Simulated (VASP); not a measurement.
# Ho3N (Pm-3m) in VASP: a series of runs

Runs on Ho3N. Level: PBE. Tasks: single point.

All numbers are computed with VASP 6.6.1; they aren't measurements. Logs are shortened: lines on timing, memory, paths and dates and some standing lists are left out, and cuts for length are marked.

### Step 1. The cell of the first run

It takes space group Pm-3m (No. 221, cubic). Conventional cell: a = 4.390 Å, b = 4.390 Å, c = 4.390 Å, α = 90.00°, β = 90.00°, γ = 90.00°. Within 4.1 Å of Ho (site symmetry 4/mmm) lie 8 Ho at 3.10 Å and 4 N at 3.10 Å. N (site symmetry m-3m) has 12 Ho at 3.10 Å within 4.1 Å.

The cell was built from a structure type or drawn by symmetry, and may not be a known phase.

### Step 2. Single point, PBE

INCAR reads:

```
SYSTEM = Ho3N
PREC = Accurate
ENCUT = 600
EDIFF = 1E-6
ISMEAR = 0
SIGMA = 0.2
LREAL = .False.
LASPH = .True.
NELM = 200
ALGO = Normal
ISIF = 2
LWAVE = .False.
LCHARG = .True.
GGA = PE
LELF = .True.
LVHAR = .True.
NBANDS = 24
GGA_COMPAT = .False.
LMAXMIX = 6
```

KPOINTS reads:

```
Automatic mesh
0
Gamma
  5 5 5
  0 0 0
```

POSCAR reads:

```
Ho3N
1.0
    4.3895841520      0.0000000000      0.0000000000
    0.0000000000      4.3895841520      0.0000000000
    0.0000000000      0.0000000000      4.3895841520
Ho N
3 1
Direct
    0.0000000000      0.5000000000      0.5000000000
    0.5000000000      0.0000000000      0.5000000000
    0.5000000000      0.5000000000      0.0000000000
    0.0000000000      0.0000000000      0.0000000000
```

Potentials or basis: VASP PAW PBE potentials, release 64 (Ho_3, N), 4f in core.

Command:

```console
cat potpaw_PBE.64/Ho_3/POTCAR potpaw_PBE.64/N/POTCAR > POTCAR
mpirun -np 1 vasp_std > vasp.out
```

OUTCAR:

```text
SYSTEM = Ho3N
   PREC = Accurate
   ENCUT = 600
   EDIFF = 1E-6
   ISMEAR = 0
   LREAL = .False.
   LASPH = .True.
   NELM = 200
   ISIF = 2
   GGA = PE

 ion  position               nearest neighbor table
   1  0.000  0.500  0.500-   2 3.10   3 3.10   3 3.10   2 3.10   2 3.10   3 3.10   3 3.10   2 3.10

   2  0.500  0.000  0.500-   1 3.10   3 3.10   3 3.10   1 3.10   3 3.10   3 3.10   1 3.10   1 3.10

   3  0.500  0.500  0.000-   1 3.10   2 3.10   1 3.10   2 3.10   2 3.10   2 3.10   1 3.10   1 3.10

   4  0.000  0.000  0.000-

  LATTYP: Found a simple cubic cell.
 ALAT       =     4.3895841520

  Lattice vectors:

 A1 = (   4.3895841520,   0.0000000000,   0.0000000000)
 A2 = (   0.0000000000,   4.3895841520,   0.0000000000)
 A3 = (   0.0000000000,   0.0000000000,   4.3895841520)

Analysis of symmetry for initial positions (statically):
=====================================================================
 Subroutine PRICEL returns:
 Original cell was already a primitive cell.

 Routine SETGRP: Setting up the symmetry group for a
 simple cubic supercell.

 Subroutine GETGRP returns: Found 48 space group operations
 (whereof 48 operations were pure point group operations)
 out of a pool of 48 trial point group operations.

The static configuration has the point symmetry O_h .

Analysis of symmetry for dynamics (positions and initial velocities):
=====================================================================
 Subroutine PRICEL returns:
 Original cell was already a primitive cell.

 Routine SETGRP: Setting up the symmetry group for a
 simple cubic supercell.

 Subroutine GETGRP returns: Found 48 space group operations
 (whereof 48 operations were pure point group operations)
 out of a pool of 48 trial point group operations.

The dynamic configuration has the point symmetry O_h .

 Subroutine INISYM returns: Found 48 space group operations
 (whereof 48 operations are pure point group operations),
 and found     1 'primitive' translations

----------------------------------------------------------------------------------------

                                     Primitive cell

  volume of cell :      84.5805

  direct lattice vectors                    reciprocal lattice vectors
     4.389584152  0.000000000  0.000000000     0.227812013  0.000000000  0.000000000
     0.000000000  4.389584152  0.000000000     0.000000000  0.227812013  0.000000000
     0.000000000  0.000000000  4.389584152     0.000000000  0.000000000  0.227812013

  length of vectors
     4.389584152  4.389584152  4.389584152     0.227812013  0.227812013  0.227812013

  position of ions in fractional coordinates (direct lattice)
     0.000000000  0.500000000  0.500000000
     0.500000000  0.000000000  0.500000000
     0.500000000  0.500000000  0.000000000
     0.000000000  0.000000000  0.000000000

  ion indices of the primitive-cell ions
   primitive index   ion index
                 1           1
                 2           2
                 3           3
                 4           4

----------------------------------------------------------------------------------------

 KPOINTS: Automatic mesh

Automatic generation of k-mesh.
 Grid dimensions read from file:
 generate k-points for:    5    5    5

 Generating k-lattice:

  Cartesian coordinates                     Fractional coordinates (reciprocal lattice)
     0.045562403  0.000000000  0.000000000     0.200000000  0.000000000  0.000000000
     0.000000000  0.045562403  0.000000000     0.000000000  0.200000000  0.000000000
     0.000000000  0.000000000  0.045562403     0.000000000  0.000000000  0.200000000

  Length of vectors
     0.045562403  0.045562403  0.045562403

  Shift w.r.t. Gamma in fractional coordinates (k-lattice)
     0.000000000  0.000000000  0.000000000

 Subroutine IBZKPT returns following result:
 ===========================================

 Found     10 irreducible k-points:

 Following reciprocal coordinates:
            Coordinates               Weight
  0.000000  0.000000  0.000000      1.000000
  0.200000  0.000000  0.000000      6.000000
  0.400000  0.000000  0.000000      6.000000
  0.200000  0.200000  0.000000     12.000000
  0.400000  0.200000  0.000000     24.000000
  0.400000  0.400000  0.000000     12.000000
  0.200000  0.200000  0.200000      8.000000
  0.400000  0.200000  0.200000     24.000000
  0.400000  0.400000  0.200000     24.000000
  0.400000  0.400000  0.400000      8.000000
   k-points           NKPTS =     10   k-points in BZ     NKDIM =     10   number of bands    NBANDS=     24
   number of dos      NEDOS =    301   number of ions     NIONS =      4
   total plane-waves  NPLWV =  46656
   dimension x,y,z NGX =    36 NGY =   36 NGZ =   36
   dimension x,y,z NGXF=    72 NGYF=   72 NGZF=   72
   ions per type =               3   1
   NGX,Y,Z   is equivalent  to a cutoff of  13.63, 13.63, 13.63 a.u.
   NGXF,Y,Z  is equivalent  to a cutoff of  27.27, 27.27, 27.27 a.u.
 SYSTEM =  Ho3N
   PREC   = accura    normal or accurate (medium, high low for compatibility)
   ISTART =      0    job   : 0-new  1-cont  2-samecut
   ICHARG =      2    charge: 1-file 2-atom 10-const
   ISPIN  =      1    spin polarized calculation?
   LNONCOLLINEAR =      F non collinear calculations
   LSORBIT =      F    spin-orbit coupling
   LASPH  =      T    aspherical Exc in radial PAW
   ENCUT  =  600.0 eV  44.10 Ry    6.64 a.u.   8.77  8.77  8.77*2*pi/ulx,y,z
   NELM   =    200;   NELMIN=  2; NELMDL= -5     # of ELM steps
   EDIFF  = 0.1E-05   stopping-criterion for ELM
   LREAL  =      F    real-space projection
   EDIFFG = 0.1E-04   stopping-criterion for IOM
   NSW    =      0    number of steps for IOM
   IBRION =     -1    ionic relax: 0-MD 1-quasi-New 2-CG
   NFREE  =      0    steps in history (QN), initial steepest desc. (CG)
   ISIF   =      2    stress and relaxation
   ISYM   =      2    0-nonsym 1-usesym 2-fastsym
   POTIM  = 0.5000    time-step for ionic-motion
   TEBEG  =    0.0;   TEEND  =   0.0 temperature during run
   PSTRESS=    0.0 pullay stress
   NELECT =      32.0000    total number of electrons
   NUPDOWN=      -1.0000    fix difference up-down
   EMIN   =  10.00;   EMAX   =-10.00  energy-range for DOS
   EFERMI =   0.00;   METHOD = LEGACY
   ISMEAR =     0;   SIGMA  =   0.20  broadening in eV -4-tet -1-fermi 0-gaus
   EFERMI_NEDOS =   21; number of points for ismear=-14 and -15
   IALGO  =     38    algorithm
   IMIX   =      4    mixing-type and parameters
     AMIX     =   0.40;   BMIX     =  1.00
     AMIX_MAG =   1.60;   BMIX_MAG =  1.00
  volume/ion in A,a.u.               =      21.15       142.69
  Fermi-wavevector in a.u.,A,eV,Ry     =   1.184045  2.237520 19.074850  1.401962
  Thomas-Fermi vector in A             =   2.320267
   LORBIT       =      0    0 simple, 1 ext, 2 COOP (PROOUT), +10 PAW based schemes
   GGA     = PE    functional components
   LHFCALC =     F    Hartree Fock is set to
   AEXX    =    0.0000 exact exchange contribution
   IVDW    =     0    specifies the selected vdW correction
   LEPSILON=     F    determine dielectric tensor
   LRPA    =     F    only Hartree local field effects (RPA)
 non-spin polarized calculation
 Gauss-broadening in eV      SIGMA  =   0.20
  energy-cutoff  :      600.00
  volume of cell :       84.58
 maximum number of plane-waves:      2836
 NGX is ok and might be reduce to    36
   NGX = 17   NGY = 17   NGZ = 17

 number of electron      31.9999997 magnetization

 Free energy of the ion-electron system (eV)
  ---------------------------------------------------
  ext. energy  EPLUGINS =         0.00000000
  ---------------------------------------------------
  free energy    TOTEN  =       -19.00129469 eV

  energy without entropy =      -18.89584798  energy(sigma->0) =      -18.94857133

 E-fermi :   4.1552     XC(G=0): -10.7621

 val. band max:        4.0980836998   @ k =   0.4000   0.0000   0.0000
 cond. band min:       4.1669174269   @ k =   0.2000   0.0000   0.0000
 fundamental gap:      0.0688337271
 Fermi energy:         4.1552311696

 k-point     1 :       0.0000    0.0000    0.0000
  band No.  band energies     occupation
      1     -20.3671      2.00000
      2     -20.3671      2.00000
      3     -20.3671      2.00000
      4     -19.5937      2.00000
      5     -19.5937      2.00000
      6     -19.5937      2.00000
[... 16 lines left out ...]
     23       8.2771      0.00000
     24      10.8063      0.00000

 k-point     2 :       0.2000    0.0000    0.0000
  band No.  band energies     occupation
      1     -20.2997      2.00000
      2     -20.2997      2.00000
      3     -20.2704      2.00000
      4     -19.6221      2.00000
      5     -19.6221      2.00000
      6     -19.6072      2.00000
[... 16 lines left out ...]
     23       8.5290      0.00000
     24       9.3832      0.00000

 k-point     3 :       0.4000    0.0000    0.0000
  band No.  band energies     occupation
      1     -20.1549      2.00000
      2     -20.1549      2.00000
      3     -20.0108      2.00000
      4     -19.7065      2.00000
      5     -19.7065      2.00000
      6     -19.6288      2.00000
[... 16 lines left out ...]
     23       7.2408      0.00000
     24       7.3200      0.00000
[... 136 lines left out ...]
 k-point     9 :       0.4000    0.4000    0.2000
  band No.  band energies     occupation
      1     -20.4670      2.00000
      2     -20.2654      2.00000
      3     -20.0690      2.00000
      4     -20.0416      2.00000
      5     -19.5341      2.00000
      6     -19.4350      2.00000
[... 16 lines left out ...]
     23       7.6323      0.00000
     24       8.0028      0.00000

 k-point    10 :       0.4000    0.4000    0.4000
  band No.  band energies     occupation
      1     -20.6718      2.00000
      2     -20.2706      2.00000
      3     -20.2592      2.00000
      4     -20.2592      2.00000
      5     -19.2412      2.00000
      6     -19.2412      2.00000
[... 16 lines left out ...]
     23       7.9422      0.00000
     24       7.9558      0.00000

------------------------ aborting loop because EDIFF is reached ----------------------------------------

  FORCE on cell =-STRESS in cart. coord.  units (eV):
  Direction    XX          YY          ZZ          XY          YZ          ZX
  --------------------------------------------------------------------------------------
  -------------------------------------------------------------------------------------
  Total        0.1950750      0.1950750      0.1950750      0.0000000      0.0000000      0.0000000
  in kB        3.6952354      3.6952354      3.6952354      0.0000000      0.0000000      0.0000000
  external PRESSURE =       3.6952354 kB  Pullay stress =       0.0000000 kB

 VOLUME and BASIS-vectors are now :
 -----------------------------------------------------------------------------
  energy-cutoff  :      600.00
  volume of cell :       84.58
      direct lattice vectors                 reciprocal lattice vectors
     4.389584152  0.000000000  0.000000000     0.227812013  0.000000000  0.000000000
     0.000000000  4.389584152  0.000000000     0.000000000  0.227812013  0.000000000
     0.000000000  0.000000000  4.389584152     0.000000000  0.000000000  0.227812013

 POSITION                                       TOTAL-FORCE (eV/Angst)
 -----------------------------------------------------------------------------------
      0.00000      2.19479      2.19479         0.000000      0.000000      0.000000
      2.19479      0.00000      2.19479         0.000000      0.000000      0.000000
      2.19479      2.19479      0.00000         0.000000      0.000000      0.000000
      0.00000      0.00000      0.00000         0.000000      0.000000      0.000000
 -----------------------------------------------------------------------------------
    total drift:                                0.000000      0.000000      0.000000

  FREE ENERGIE OF THE ION-ELECTRON SYSTEM (eV)
  ---------------------------------------------------
  free  energy   TOTEN  =       -19.0012946857 eV

  energy  without entropy=      -18.8958479759  energy(sigma->0) =      -18.94857133
```

Run time: 27 s. Hardware: 1 thread of Intel Xeon Platinum 8259CL at 2.50GHz (Skylake/Cascade Lake), shared host; peak memory 0.21 GiB.

Results:

```yaml
Free_energy: -19.0013 eV
Pressure: 0.4 GPa
Band_gap_on_the_k_mesh: zero (bands 16 and 17 overlap by 1.62 eV)
```

Caveat: spin-orbit coupling is left out, which moves the levels of the heavy elements; the 4f electrons are frozen in the core, so they carry no moment and show no levels; the run has no spin polarisation.

[end of part 1 of 2]
